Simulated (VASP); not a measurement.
Input of a VASP 6.6.1 run:

The input INCAR:

```
SYSTEM = Co8Si16HCl
PREC = Accurate
ENCUT = 520
EDIFF = 1E-6
ISMEAR = 0
SIGMA = 0.1
LREAL = Auto
LASPH = .True.
NELM = 80
ALGO = Normal
ISIF = 2
LWAVE = .False.
LCHARG = .False.
LDIPOL = .True.
IDIPOL = 3
DIPOL = 0.5 0.5 0.472
GGA = PE
IVDW = 12
NBANDS = 91
```

File KPOINTS:

```
regular mesh
0
Gamma
  3 3 1
  0 0 0
```

POSCAR

```
Co8Si16HCl
1.0
    7.5013146777      0.0000000000      0.0000000000
   -3.7506573389      6.4963290727      0.0000000000
    0.0000000000      0.0000000000     22.5935983401
Si Co Cl H
16 8 1 1
Direct
    0.5000000000      0.5000000000      0.3540825980
    0.5000000000      0.0000000000      0.3540825980
    0.0000000000      0.5000000000      0.3540825980
    0.0000000000      0.0000000000      0.3540825980
    0.6666666667      0.3333333333      0.4218539829
    0.6666666667      0.8333333333      0.4218539829
    0.1666666667      0.3333333333      0.4218539829
    0.1666666667      0.8333333333      0.4218539829
    0.8336478692      0.6667908759      0.4881822405
    0.8334740241      0.1666994262      0.4881060671
    0.3332903031      0.6667739775      0.4881880099
    0.3332292785      0.1663399206      0.4882027673
   -0.0003688739      0.4991214621      0.5562603224
   -0.0002151368      0.0005331352      0.5562077784
    0.4999964560      0.4998830245      0.5563237780
    0.5012844001      0.0006932305      0.5561199351
    0.3333333333      0.1666666667      0.3879682905
    0.3333333333      0.6666666667      0.3879682905
    0.8333333333      0.1666666667      0.3879682905
    0.8333333333      0.6666666667      0.3879682905
    0.6667098532      0.3334335637      0.5249383924
    0.6667276100      0.8331913540      0.5249911408
    0.1668427237      0.3333797419      0.5249623061
    0.1667022562      0.8332108517      0.5253491763
    0.1759174328      0.8457754678      0.6988999819
    0.1700040216      0.8364824257      0.6408296572
```

Potentials or basis: VASP PAW PBE potentials, release 64 (Si, Co, Cl, H).

Launch:

```console
$ cat potpaw_PBE.64/Si/POTCAR potpaw_PBE.64/Co/POTCAR potpaw_PBE.64/Cl/POTCAR potpaw_PBE.64/H/POTCAR > POTCAR
$ mpirun -np 1 vasp_std > vasp.out
```

Problem. What does it give for the dispersion energy per atom?

Solution. -0.282 eV.

Problem. Predict the largest force.

Solution. 0.686 eV/Å.

Forces in eV/Å, atoms in the order of the input:
```
Si   0.000  0.000  0.305
Si   0.001  0.001  0.305
Si   0.000 -0.001  0.306
Si   0.000  0.001  0.306
Si  -0.006  0.003  0.367
Si   0.001 -0.007  0.371
Si   0.008  0.004  0.368
Si   0.001 -0.001  0.383
Si   0.000  0.001  0.019
Si  -0.002 -0.001  0.018
Si   0.001 -0.001  0.019
Si   0.000  0.002  0.017
Si   0.000 -0.001 -0.014
Si  -0.006 -0.005 -0.011
Si   0.001  0.003 -0.006
Si  -0.007 -0.010 -0.006
Co   0.000 -0.006 -0.683
Co  -0.004  0.002 -0.684
Co   0.001  0.000 -0.686
Co   0.005  0.003 -0.685
Co   0.000  0.003 -0.001
Co   0.001  0.000 -0.007
Co   0.000  0.002 -0.002
Co   0.005  0.008 -0.003
Cl  -0.001 -0.009 -0.136
H    0.000  0.009  0.141
```

Caveat: the run has no spin polarisation. Spin polarisation is off, so any magnetic state and its effect on volume and gap are missing.

Time and hardware: the PBE+D3(BJ) single point behind this (26 atoms in its input) took 22 min (wall time) on one MPI rank of Intel Xeon 6975P-C (Granite Rapids). The host was shared with other jobs, which can slow a run.
